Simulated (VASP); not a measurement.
Crystal: MgSn6N.

```xyz
8
Lattice="6.1000 0.0000 0.0000 -3.0500 5.2828 0.0000 0.0000 0.0000 5.7700" Properties=species:S:1:pos:R:3 pbc="T T T"
Mg    0.0000    3.5218    2.8850
Sn   -2.0740    3.5923    4.5583
Sn    0.9760    1.6905    4.5583
Sn   -0.9760    1.6905    1.2117
Sn    2.0740    3.5923    1.2117
Sn    1.9520    0.0000    1.2117
Sn    4.1480    0.0000    4.5583
N     0.0000    0.0000    0.0000
```

- Program: VASP 6.6.1
- Task: relaxation of cell and atoms
- Functional: PBE
- Potentials or basis: VASP PAW PBE potentials, release 64 (Mg, Sn_d, N)
- Cutoff: 600 eV
- k mesh: 3 × 3 × 3
- Occupations: gaussian, width 0.2 eV
- Spin: no spin polarisation

At the start: pressure 9.9 GPa; volume 23.24 Å³/atom.

Task: How do energy, volume and symmetry change on relaxing?

Result: Over 21 steps the energy falls by 240.5 meV/atom and the volume is 25.63 Å³/atom (+10.3 %); space group P312 (No. 149, to 0.1 Å) before and after.

The path:
| step | energy change (eV) | largest force (eV/Å) | pressure (GPa) | volume (Å³) |
| --- | --- | --- | --- | --- |
| 1 | 0.0000 | 1.2784 | 9.91 | 185.94 |
| 2 | -0.9261 | 0.6803 | -2.61 | 227.37 |
| 3 | -1.0017 | 0.6961 | -0.62 | 216.75 |
| 4 | -1.1414 | 0.5792 | -0.57 | 215.91 |
| 5 | -1.3810 | 0.3137 | 0.21 | 213.39 |
| 6 | -1.3825 | 0.3656 | 0.41 | 213.05 |
| 7 | -1.4294 | 0.2499 | -0.55 | 215.72 |
| 8 | -1.4302 | 0.2503 | -0.67 | 216.10 |
| 9 | -1.4789 | 0.2464 | -0.17 | 211.30 |
| 10 | -1.5084 | 0.3662 | 1.10 | 202.36 |
| 11 | -1.5286 | 0.3890 | 0.96 | 201.85 |
| 12 | -1.5718 | 0.5169 | 0.68 | 200.26 |
| 13 | -1.5415 | 0.8305 | 0.79 | 196.72 |
| 14 | -1.5827 | 0.5984 | 0.64 | 199.28 |
| 15 | -1.6568 | 0.5640 | 0.18 | 200.48 |
| 16 | -1.7950 | 0.4398 | -0.78 | 203.90 |
| 17 | -1.8028 | 0.3969 | -0.95 | 205.07 |
| 18 | -1.8592 | 0.2214 | 0.40 | 200.89 |
| 19 | -1.8612 | 0.1951 | 0.74 | 199.96 |
| 20 | -1.9064 | 0.1112 | 0.30 | 202.13 |
| 21 | -1.9242 | 0.0235 | -0.18 | 205.05 |

Final structure:
```
Mg Sn N
1.0
     6.77591    0.00000    0.00000
    -3.38795    5.86811    0.00000
     0.00000    0.00000    5.15694
Mg Sn N
1 6 1
Cartesian
  0.0000 3.9121 2.5785
  4.1858 3.8741 3.9363
  1.3280 1.6879 3.9363
  5.4479 1.6879 1.2206
  2.5901 3.8741 1.2206
  2.1258 0.3061 1.2206
  4.6501 0.3061 3.9363
  6.7759 0.0000 0.0000
```

Caveat: the k points lie up to 0.41 Å⁻¹ apart in the final cell, too coarse for converged energies and pressures of a metal.

The PBE cell relaxation behind this (8 atoms in its input) took 20 min of wall time on one MPI rank of AMD EPYC 9R45 (Zen 5). The command was `mpirun -np 1 vasp_std > vasp.out`. The host was shared with other jobs.
